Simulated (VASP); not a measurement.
Set up this calculation in VASP 6.6.1, as the native input.

| Property | Result |
| --- | --- |
| Task | single point |
| Functional | PBE |
| Potentials or basis | VASP PAW PBE potentials, release 64 (Mg, Se) |
| Cutoff | 600 eV |
| k mesh | 8 × 8 × 8 |
| Occupations | gaussian, width 0.02 eV |
| Spin | no spin polarisation |
| Dipole correction | no |
| Further INCAR settings | ALGO = Normal; EDIFF = 1e-06; NBANDS = 11 |

The structure of MgSe (pbe) lies in POSCAR:

```
MgSe
1.0
    0.0000000000      2.9973283143      2.9973283143
    2.9973283143      0.0000000000      2.9973283143
    2.9973283143      2.9973283143      0.0000000000
Mg Se
1 1
Direct
    0.0000000000      0.0000000000      0.0000000000
    0.2500000000      0.2500000000      0.2500000000
```

One way to write it, as run:

INCAR

```
ALGO = Normal ; EDIFF = 1E-6
ENCUT = 600 ; GGA = PE
GGA_COMPAT = F ; ISIF = 2
ISMEAR = 0 ; LASPH = T
LCHARG = F ; LREAL = F
LWAVE = F ; NBANDS = 11
NELM = 120 ; PREC = Accurate
SIGMA = 0.02
```

KPOINTS

```
k-points
0
Gamma
  8 8 8
```

Potentials or basis: VASP PAW PBE potentials, release 64 (Mg, Se).

Launch:

```sh
$ cat potpaw_PBE.64/Mg/POTCAR potpaw_PBE.64/Se/POTCAR > POTCAR
$ mpirun -np 1 vasp_std > vasp.out
```

It gave:

The pressure is 0.0 GPa. The band gap on the k mesh is 2.54 eV, direct.

It took 11 s on 1 thread of Intel(R) Xeon(R) 6975P-C (Granite Rapids), on a shared host, peak memory 0.2 GiB.
